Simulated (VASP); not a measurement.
# BeZn3Te (R-3m) in VASP: single point with PBE

Aim: the single point of BeZn3Te with PBE.

Everything below comes from runs of VASP 6.6.1. Logs are shortened: lines on timing, memory, paths and dates and some standing lists are left out, and cuts for length are marked.

## (1) The cell of the first run

The structure is trigonal, space group R-3m (No. 166). Conventional cell: a = 4.943 Å, b = 4.943 Å, c = 15.512 Å, α = 90.00°, β = 90.00°, γ = 120.00°. Be (site symmetry -3m) has 6 Zn at 2.47 Å within 3.3 Å. Within 3.3 Å of Zn (site symmetry 2/m) lie 4 Zn at 2.47 Å and 2 Be at 2.47 Å and 2 Te at 2.95 Å. Within 3.9 Å of Te (site symmetry -3m) lie 6 Zn at 2.95 Å and 6 Be at 3.85 Å.

The cell was generated, and may not be a known phase.

## (2) Single point, PBE

INCAR reads:

```
SYSTEM = BeZn3Te
PREC = Accurate ; ENCUT = 600
EDIFF = 1E-6 ; ISMEAR = 0
SIGMA = 0.2 ; LREAL = .FALSE.
LASPH = .TRUE. ; NELM = 120
ALGO = Normal ; ISIF = 2
LWAVE = .FALSE. ; LCHARG = .TRUE.
GGA = PE ; LELF = .TRUE.
LVHAR = .TRUE. ; NBANDS = 30
GGA_COMPAT = .FALSE.
```

KPOINTS reads:

```
regular mesh
0
G
  4 4 4
  0 0 0
```

POSCAR reads:

```
BeZn3Te
1.0
    2.4713766754      1.4268499888      5.1707449034
   -2.4713766754      1.4268499888      5.1707449034
    0.0000000000     -2.8536999776      5.1707449034
Be Zn Te
1 3 1
Direct
    0.0000000000      0.0000000000      0.0000000000
    0.5000000000      0.5000000000      0.0000000000
    0.0000000000      0.5000000000      0.5000000000
    0.5000000000      0.0000000000      0.5000000000
    0.5000000000      0.5000000000      0.5000000000
```

Potentials or basis: VASP PAW PBE potentials, release 64 (Be, Zn, Te).

Run with:

```
$ cat potpaw_PBE.64/Be/POTCAR potpaw_PBE.64/Zn/POTCAR potpaw_PBE.64/Te/POTCAR > POTCAR
$ mpirun -np 1 vasp_std > vasp.out
```

OUTCAR:

```text
SYSTEM = BeZn3Te
   PREC = Accurate
   ENCUT = 600
   EDIFF = 1E-6
   ISMEAR = 0
   LREAL = .FALSE.
   LASPH = .TRUE.
   NELM = 120
   ISIF = 2
   GGA = PE

 ion  position               nearest neighbor table
   1  0.000  0.000  0.000-   3 2.47   4 2.47   3 2.47   4 2.47   2 2.47   2 2.47
   2  0.500  0.500  0.000-   3 2.47   4 2.47   4 2.47   3 2.47   1 2.47   1 2.47   5 2.95   5 2.95

   3  0.000  0.500  0.500-   1 2.47   2 2.47   1 2.47   2 2.47   4 2.47   4 2.47   5 2.95   5 2.95

   4  0.500  0.000  0.500-   1 2.47   2 2.47   2 2.47   1 2.47   3 2.47   3 2.47   5 2.95   5 2.95

   5  0.500  0.500  0.500-   2 2.95   2 2.95   4 2.95   3 2.95   4 2.95   3 2.95

  LATTYP: Found a trigonal (rhomboedric) cell.
 ALAT       =     5.9059466996
 COS(alpha) =     0.6497897634

  Lattice vectors:

 A1 = (   2.4713766754,   1.4268499888,   5.1707449034)
 A2 = (  -2.4713766754,   1.4268499888,   5.1707449034)
 A3 = (   0.0000000000,  -2.8536999776,   5.1707449034)

Analysis of symmetry for initial positions (statically):
=====================================================================
 Subroutine PRICEL returns:
 Original cell was already a primitive cell.

 Routine SETGRP: Setting up the symmetry group for a
 trigonal (rhombohedral) supercell.

 Subroutine GETGRP returns: Found 12 space group operations
 (whereof 12 operations were pure point group operations)
 out of a pool of 12 trial point group operations.

The static configuration has the point symmetry D_3d.

Analysis of symmetry for dynamics (positions and initial velocities):
=====================================================================
 Subroutine PRICEL returns:
 Original cell was already a primitive cell.

 Routine SETGRP: Setting up the symmetry group for a
 trigonal (rhombohedral) supercell.

 Subroutine GETGRP returns: Found 12 space group operations
 (whereof 12 operations were pure point group operations)
 out of a pool of 12 trial point group operations.

The dynamic configuration has the point symmetry D_3d.

 Subroutine INISYM returns: Found 12 space group operations
 (whereof 12 operations are pure point group operations),
 and found     1 'primitive' translations

----------------------------------------------------------------------------------------

                                     Primitive cell

  volume of cell :     109.4011

  direct lattice vectors                    reciprocal lattice vectors
     2.471376675  1.426849989  5.170744903     0.202316387  0.116807421  0.064465244
    -2.471376675  1.426849989  5.170744903    -0.202316387  0.116807421  0.064465244
     0.000000000 -2.853699978  5.170744903     0.000000000 -0.233614841  0.064465244

  length of vectors
     5.905946700  5.905946700  5.905946700     0.242346161  0.242346161  0.242346161

  position of ions in fractional coordinates (direct lattice)
     0.000000000  0.000000000  0.000000000
     0.500000000  0.500000000  0.000000000
     0.000000000  0.500000000  0.500000000
     0.500000000  0.000000000  0.500000000
     0.500000000  0.500000000  0.500000000

  ion indices of the primitive-cell ions
   primitive index   ion index
                 1           1
                 2           2
                 3           3
                 4           4
                 5           5

----------------------------------------------------------------------------------------

 KPOINTS: regular mesh

Automatic generation of k-mesh.
 Grid dimensions read from file:
 generate k-points for:    4    4    4

 Generating k-lattice:

  Cartesian coordinates                     Fractional coordinates (reciprocal lattice)
     0.050579097  0.029201855  0.016116311     0.250000000  0.000000000  0.000000000
    -0.050579097  0.029201855  0.016116311     0.000000000  0.250000000  0.000000000
     0.000000000 -0.058403710  0.016116311     0.000000000  0.000000000  0.250000000

  Length of vectors
     0.060586540  0.060586540  0.060586540

  Shift w.r.t. Gamma in fractional coordinates (k-lattice)
     0.000000000  0.000000000  0.000000000

 Subroutine IBZKPT returns following result:
 ===========================================

 Found     13 irreducible k-points:

 Following reciprocal coordinates:
            Coordinates               Weight
  0.000000  0.000000  0.000000      1.000000
  0.250000 -0.000000  0.000000      6.000000
  0.500000 -0.000000  0.000000      3.000000
  0.250000  0.250000  0.000000      6.000000
  0.500000  0.250000  0.000000     12.000000
 -0.250000  0.250000  0.000000      6.000000
  0.500000  0.500000  0.000000      3.000000
  0.250000  0.250000  0.250000      2.000000
  0.500000  0.250000  0.250000      6.000000
 -0.250000  0.250000  0.250000      6.000000
  0.500000  0.500000  0.250000      6.000000
 -0.250000  0.500000  0.250000      6.000000
  0.500000  0.500000  0.500000      1.000000
   k-points           NKPTS =     13   k-points in BZ     NKDIM =     13   number of bands    NBANDS=     30
   number of dos      NEDOS =    301   number of ions     NIONS =      5
   total plane-waves  NPLWV = 110592
   dimension x,y,z NGX =    48 NGY =   48 NGZ =   48
   dimension x,y,z NGXF=    96 NGYF=   96 NGZF=   96
   ions per type =               1   3   1
   NGX,Y,Z   is equivalent  to a cutoff of  13.51, 13.51, 13.51 a.u.
   NGXF,Y,Z  is equivalent  to a cutoff of  27.02, 27.02, 27.02 a.u.
 SYSTEM =  BeZn3Te
   PREC   = accura    normal or accurate (medium, high low for compatibility)
   ISTART =      0    job   : 0-new  1-cont  2-samecut
   ICHARG =      2    charge: 1-file 2-atom 10-const
   ISPIN  =      1    spin polarized calculation?
   LNONCOLLINEAR =      F non collinear calculations
   LSORBIT =      F    spin-orbit coupling
   LASPH  =      T    aspherical Exc in radial PAW
   ENCUT  =  600.0 eV  44.10 Ry    6.64 a.u.  11.80 11.80 11.80*2*pi/ulx,y,z
   NELM   =    120;   NELMIN=  2; NELMDL= -5     # of ELM steps
   EDIFF  = 0.1E-05   stopping-criterion for ELM
   LREAL  =      F    real-space projection
   EDIFFG = 0.1E-04   stopping-criterion for IOM
   NSW    =      0    number of steps for IOM
   IBRION =     -1    ionic relax: 0-MD 1-quasi-New 2-CG
   NFREE  =      0    steps in history (QN), initial steepest desc. (CG)
   ISIF   =      2    stress and relaxation
   ISYM   =      2    0-nonsym 1-usesym 2-fastsym
   POTIM  = 0.5000    time-step for ionic-motion
   TEBEG  =    0.0;   TEEND  =   0.0 temperature during run
   PSTRESS=    0.0 pullay stress
   NELECT =      44.0000    total number of electrons
   NUPDOWN=      -1.0000    fix difference up-down
   EMIN   =  10.00;   EMAX   =-10.00  energy-range for DOS
   EFERMI =   0.00;   METHOD = LEGACY
   ISMEAR =     0;   SIGMA  =   0.20  broadening in eV -4-tet -1-fermi 0-gaus
   EFERMI_NEDOS =   21; number of points for ismear=-14 and -15
   IALGO  =     38    algorithm
   IMIX   =      4    mixing-type and parameters
     AMIX     =   0.40;   BMIX     =  1.00
     AMIX_MAG =   1.60;   BMIX_MAG =  1.00
  volume/ion in A,a.u.               =      21.88       147.65
  Fermi-wavevector in a.u.,A,eV,Ry     =   1.208422  2.283586 19.868356  1.460283
  Thomas-Fermi vector in A             =   2.344030
   LORBIT       =      0    0 simple, 1 ext, 2 COOP (PROOUT), +10 PAW based schemes
   GGA     = PE    functional components
   LHFCALC =     F    Hartree Fock is set to
   AEXX    =    0.0000 exact exchange contribution
   IVDW    =     0    specifies the selected vdW correction
   LEPSILON=     F    determine dielectric tensor
   LRPA    =     F    only Hartree local field effects (RPA)
 non-spin polarized calculation
 Gauss-broadening in eV      SIGMA  =   0.20
  energy-cutoff  :      600.00
  volume of cell :      109.40
 maximum number of plane-waves:      3666
   NGX = 23   NGY = 23   NGZ = 23

 number of electron      44.0000003 magnetization

 Free energy of the ion-electron system (eV)
  ---------------------------------------------------
  ext. energy  EPLUGINS =         0.00000000
  ---------------------------------------------------
  free energy    TOTEN  =        -8.94188619 eV

  energy without entropy =       -8.89146563  energy(sigma->0) =       -8.91667591

 E-fermi :   2.4958     XC(G=0):  -9.2693

 val. band max:        2.4802387256   @ k =   0.5000   0.2500   0.0000
 cond. band min:       2.5380991712   @ k =   0.2500   0.2500   0.0000
 fundamental gap:      0.0578604457
 Fermi energy:         2.4958288409

 k-point     1 :       0.0000    0.0000    0.0000
  band No.  band energies     occupation
      1      -9.0109      2.00000
      2      -6.2061      2.00000
      3      -5.6490      2.00000
      4      -5.5811      2.00000
      5      -5.5811      2.00000
      6      -5.2862      2.00000
[... 22 lines left out ...]
     29       8.6856      0.00000
     30       8.6856      0.00000

 k-point     2 :       0.2500   -0.0000    0.0000
  band No.  band energies     occupation
      1      -8.8303      2.00000
      2      -5.9966      2.00000
      3      -5.5626      2.00000
      4      -5.4470      2.00000
      5      -5.3991      2.00000
      6      -5.2063      2.00000
[... 22 lines left out ...]
     29       8.9015      0.00000
     30       9.6989      0.00000

 k-point     3 :       0.5000   -0.0000    0.0000
  band No.  band energies     occupation
      1      -8.6301      2.00000
      2      -5.7643      2.00000
      3      -5.3808      2.00000
      4      -5.1124      2.00000
      5      -5.0808      2.00000
      6      -4.9677      2.00000
[... 22 lines left out ...]
     29       8.9103      0.00000
     30      10.0195      0.00000

 k-point     4 :       0.2500    0.2500    0.0000
  band No.  band energies     occupation
      1      -8.7577      2.00000
      2      -6.0475      2.00000
      3      -5.5641      2.00000
      4      -5.4424      2.00000
      5      -5.3991      2.00000
      6      -5.2604      2.00000
[... 22 lines left out ...]
     29       8.6113      0.00000
     30       8.6975      0.00000

 k-point     5 :       0.5000    0.2500    0.0000
  band No.  band energies     occupation
      1      -8.5517      2.00000
      2      -5.7239      2.00000
      3      -5.4579      2.00000
      4      -5.2892      2.00000
      5      -5.2142      2.00000
      6      -5.0026      2.00000
[... 22 lines left out ...]
     29       9.5788      0.00000
     30      10.0736      0.00000

 k-point     6 :      -0.2500    0.2500    0.0000
  band No.  band energies     occupation
      1      -8.6358      2.00000
      2      -5.6462      2.00000
      3      -5.4610      2.00000
      4      -5.2883      2.00000
      5      -5.0815      2.00000
      6      -5.0554      2.00000
[... 22 lines left out ...]
     29       8.8983      0.00000
     30      10.1553      0.00000

 k-point     7 :       0.5000    0.5000    0.0000
  band No.  band energies     occupation
      1      -8.4625      2.00000
      2      -5.9290      2.00000
      3      -5.4168      2.00000
      4      -5.2938      2.00000
      5      -5.0281      2.00000
      6      -4.9647      2.00000
[... 22 lines left out ...]
     29       9.1252      0.00000
     30       9.3821      0.00000

 k-point     8 :       0.2500    0.2500    0.2500
  band No.  band energies     occupation
      1      -8.7908      2.00000
      2      -6.3665      2.00000
      3      -5.6540      2.00000
      4      -5.5822      2.00000
      5      -5.5822      2.00000
      6      -5.4013      2.00000
[... 22 lines left out ...]
     29       8.9868      0.00000
     30       9.1731      0.00000

 k-point     9 :       0.5000    0.2500    0.2500
  band No.  band energies     occupation
      1      -8.5798      2.00000
      2      -6.1982      2.00000
      3      -5.5619      2.00000
      4      -5.4591      2.00000
      5      -5.4004      2.00000
      6      -5.3781      2.00000
[... 22 lines left out ...]
     29       8.6612      0.00000
     30       9.4298      0.00000

 k-point    10 :      -0.2500    0.2500    0.2500
  band No.  band energies     occupation
      1      -8.5513      2.00000
      2      -5.8298      2.00000
      3      -5.3951      2.00000
      4      -5.2329      2.00000
      5      -5.0369      2.00000
      6      -4.9663      2.00000
[... 22 lines left out ...]
     29       8.8999      0.00000
     30       9.5083      0.00000

 k-point    11 :       0.5000    0.5000    0.2500
  band No.  band energies     occupation
      1      -8.4784      2.00000
      2      -6.3217      2.00000
      3      -5.5629      2.00000
      4      -5.4698      2.00000
      5      -5.4238      2.00000
      6      -5.4005      2.00000
[... 22 lines left out ...]
     29       8.0380      0.00000
     30       8.9988      0.00000

 k-point    12 :      -0.2500    0.5000    0.2500
  band No.  band energies     occupation
      1      -8.4587      2.00000
      2      -5.8356      2.00000
      3      -5.4536      2.00000
      4      -5.3041      2.00000
      5      -5.2709      2.00000
      6      -5.0077      2.00000
[... 22 lines left out ...]
     29       9.2815      0.00000
     30       9.7992      0.00000

 k-point    13 :       0.5000    0.5000    0.5000
  band No.  band energies     occupation
      1      -8.4811      2.00000
      2      -6.7157      2.00000
      3      -5.6788      2.00000
      4      -5.5834      2.00000
      5      -5.5834      2.00000
      6      -5.5425      2.00000
[... 22 lines left out ...]
     29       7.4747      0.00000
     30       8.0782      0.00000

------------------------ aborting loop because EDIFF is reached ----------------------------------------

  FORCE on cell =-STRESS in cart. coord.  units (eV):
  Direction    XX          YY          ZZ          XY          YZ          ZX
  --------------------------------------------------------------------------------------
  -------------------------------------------------------------------------------------
  Total        0.5500849      0.5500849     -0.1656171      0.0000000      0.0000000      0.0000000
  in kB        8.0559858      8.0559858     -2.4254600      0.0000000      0.0000000      0.0000000
  external PRESSURE =       4.5621705 kB  Pullay stress =       0.0000000 kB

 VOLUME and BASIS-vectors are now :
 -----------------------------------------------------------------------------
  energy-cutoff  :      600.00
  volume of cell :      109.40
      direct lattice vectors                 reciprocal lattice vectors
     2.471376675  1.426849989  5.170744903     0.202316387  0.116807421  0.064465244
    -2.471376675  1.426849989  5.170744903    -0.202316387  0.116807421  0.064465244
     0.000000000 -2.853699978  5.170744903     0.000000000 -0.233614841  0.064465244

 POSITION                                       TOTAL-FORCE (eV/Angst)
 -----------------------------------------------------------------------------------
      0.00000      0.00000      0.00000        -0.000000      0.000000     -0.000000
      0.00000      1.42685      5.17074        -0.000000      0.000000      0.000000
     -1.23569     -0.71342      5.17074         0.000000      0.000000      0.000000
      1.23569     -0.71342      5.17074        -0.000000     -0.000000     -0.000000
      0.00000      0.00000      7.75612        -0.000000     -0.000000     -0.000000
 -----------------------------------------------------------------------------------
    total drift:                                0.000000      0.000000     -0.000000

  FREE ENERGIE OF THE ION-ELECTRON SYSTEM (eV)
  ---------------------------------------------------
  free  energy   TOTEN  =        -8.9418861858 eV

  energy  without entropy=       -8.8914656337  energy(sigma->0) =       -8.91667591
```

Wall time 66 s (1 thread of Intel Xeon (Emerald Rapids), shared host); peak memory 0.35 GiB.

Results:

```yaml
Free_energy: -8.9419 eV
Pressure: 0.5 GPa
Band_gap_on_the_k_mesh: zero (bands 22 and 23 overlap by 1.22 eV)
```

Stress tensor (GPa, compression positive):
```
 0.81  0.00  0.00
 0.00  0.81  0.00
 0.00  0.00 -0.24
```

Levels at points of the mesh, in eV from the Fermi level:
```csv
k point,band 20,band 21,band 22,band 23,band 24,band 25
"(0.00, 0.00, 0.00)",-1.97,-0.71,-0.34,-0.34,1.37,1.37
"(0.50, 0.00, 0.00)",-1.87,-1.63,-1.27,0.22,1.37,3.75
"(0.50, 0.50, 0.00)",-2.87,-1.58,0.37,0.57,2.47,3.43
"(0.50, 0.50, 0.50)",-1.25,-1.25,-1.15,0.22,0.71,3.06
```

Caveat: the k points lie up to 0.38 Å⁻¹ apart, too coarse for converged energies and pressures of a metal; spin-orbit coupling is left out, which moves the levels of the heavy elements.

The gap in the log of VASP goes by the Fermi energy; the results here count the filled bands.